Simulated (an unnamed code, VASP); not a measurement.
**One calculation of CuI, two programs**

```
I Cu
1.0
     3.73317   -3.71109    0.00000
     3.73317    3.71109    0.00000
     0.00000    0.00000    4.30700
I Cu
2 2
Cartesian
  3.7332 2.0043 1.0767
  3.7332 -2.0043 3.2302
  3.7332 -0.5905 1.0767
  3.7332 0.5905 3.2302
```

Alike in both runs: task single point; functional PBE; k mesh 5 × 5 × 6; occupations fermi-dirac, width 0.05 eV; no spin polarisation.

|  | VASP | unnamed code |
| --- | --- | --- |
| version | VASP 6.6.1 | unnamed code |
| potentials or method | VASP PAW PBE potentials, release 64 (I, Cu) | unnamed-code PAW |
| plane-wave cutoff (eV) | 520 | 420 |
| valence electrons in the cell | 36 | 72 |

|  | VASP | unnamed code | unnamed code less VASP |
| --- | --- | --- | --- |
| gap on the k mesh at the Fermi level (eV) | 1.04 | 1.02 | -0.013 |
| least direct gap on the mesh (eV) | 1.04 | 1.02 | -0.013 |
| pressure (GPa) | 1.5 | 1.3 | -0.11 |
| traceless stress, the component that is largest in VASP (GPa) | -0.50 | -0.45 | +0.058 |
| rms of the force components (eV/Å) | 0.077 | 0.072 | -0.0054 |

Atom by atom the forces differ by 0.005 eV/Å (rms over components). VASP's potentials hold 36 valence electrons a cell and the unnamed code's 72, so a difference there can come from the potentials and not from the codes.

Neither program's run includes spin-orbit coupling. Noted on the unnamed code's run: odd divisions of the mesh miss points on the zone boundary, where band edges often lie, so the gap on the mesh can be too wide.

Run times:

- unnamed code: 5.7 s of wall time on 2 threads of an Arm Neoverse V1, started by `dft run input.yaml --threads 2 --pin off --max-ram 5120MiB --backend cpu --events-out ev --progress --plain --runs-dir out`.

Each time is that of a single run on a host shared with other jobs, which can slow it. A time includes anything else that the run computed. The unnamed code was a development build.
